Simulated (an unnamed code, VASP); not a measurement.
SnS: VASP beside the unnamed code

```xyz
8
Lattice="11.2440 0.0000 0.0000 0.0000 4.0228 0.0000 0.0000 0.0000 4.2135" Properties=species:S:1:pos:R:3 pbc="T T T"
Sn    1.3398    1.0057    0.4559
Sn    4.2823    3.0171    2.5627
Sn    6.9618    1.0057    1.6508
Sn    9.9043    3.0171    3.7576
S     9.5796    1.0057    1.9946
S     7.2864    3.0171    4.1013
S     3.9576    1.0057    0.1122
S     1.6644    3.0171    2.2190
```

Change from the starting cell: volume scaled by 0.98, ions relaxed.

Alike in both runs: functional PBE; k mesh 4 × 11 × 10; occupations fermi-dirac, width 0.02 eV; no spin polarisation.

The unnamed code relaxed the structure, and its values are those at the end. VASP's run is a single point on that final structure, the one shown.

|  | VASP | unnamed code |
| --- | --- | --- |
| version | VASP 6.6.1 | unnamed code |
| potentials or method | VASP PAW PBE potentials, release 64 (Sn_d, S) | plane-wave PAW, scalar-relativistic |
| plane-wave cutoff (eV) | 500 | 420 |
| valence electrons in the cell | 80 | 80 |

|  | VASP | unnamed code | unnamed code less VASP |
| --- | --- | --- | --- |
| gap on the k mesh at the Fermi level (eV) | 0.73 | 0.74 | +0.007 |
| pressure (GPa) | 2.1 | 2.2 | +0.05 |
| rms of the force components (eV/Å) | 0.007 | 0.007 | +0.0001 |

The unnamed code's warnings: stress scf threshold loose.

Time and hardware:

- unnamed code: 116 s of wall time on 1 thread of an Intel Xeon Platinum 8488C (Sapphire Rapids), started by `dft run input.yaml --threads 1 --pin off --max-ram 3072MiB --backend cpu --events-out ev --progress --plain --runs-dir out`.

Each time is that of a single run on a shared host, so it is rough. The unnamed code's time covers its whole relaxation, of 3 steps. The unnamed code was a development build.
